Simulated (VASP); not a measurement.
Set up this calculation in VASP 6.6.1, as the native input.

| Quantity | Value |
| --- | --- |
| Task | single point |
| Functional | PBE |
| Potentials or basis | VASP PAW PBE potentials, release 64 (Y_sv, N) |
| Cutoff | 520 eV |
| k mesh | 12 × 12 × 8 |
| Occupations | gaussian, width 0.05 eV |
| Spin | no spin polarisation |
| Dipole correction | no |
| Further INCAR settings | ALGO = Normal; EDIFF = 1e-06; NBANDS = 24 |

The structure of YN lies in POSCAR:

```
YN
1.0
    4.1075382416      0.0000000000      0.0000000000
   -2.0537691208      3.5572324643      0.0000000000
    0.0000000000      0.0000000000      4.8645136995
Y N
2 2
Direct
    0.3333333300      0.6666666700      0.7500000000
    0.6666666700      0.3333333300      0.2500000000
    0.3333333300      0.6666666700      0.2500000000
    0.6666666700      0.3333333300      0.7500000000
```

This cell differs from its parent crystal: strained.

These files were run (other wordings do the same):

INCAR

```
SYSTEM = YN
  PREC = Accurate
  ENCUT = 520
  EDIFF = 1E-6
  ISMEAR = 0
  SIGMA = 0.05
  LREAL = .FALSE.
  LASPH = .TRUE.
  NELM = 100
  ALGO = Normal
  ISIF = 2
  LWAVE = .FALSE.
  LCHARG = .FALSE.
  GGA = PE
  NBANDS = 24
```

KPOINTS

```
Automatic mesh
0
G
  12 12 8
  0 0 0
```

Potentials or basis: VASP PAW PBE potentials, release 64 (Y_sv, N).

Launch:

```console
$ cat potpaw_PBE.64/Y_sv/POTCAR potpaw_PBE.64/N/POTCAR > POTCAR
$ mpirun -np 1 vasp_std > vasp.out
```

It gave:

```yaml
Pressure: -3.2 GPa
Band_gap_on_the_k_mesh: 0.72 eV, indirect (least direct gap 1.11 eV)
```

Caveat: the cell differs from its parent crystal (strained).

Run time: 56 s on 1 thread of Intel(R) Xeon(R) 6975P-C (Granite Rapids), on a shared host, peak memory 0.29 GiB.
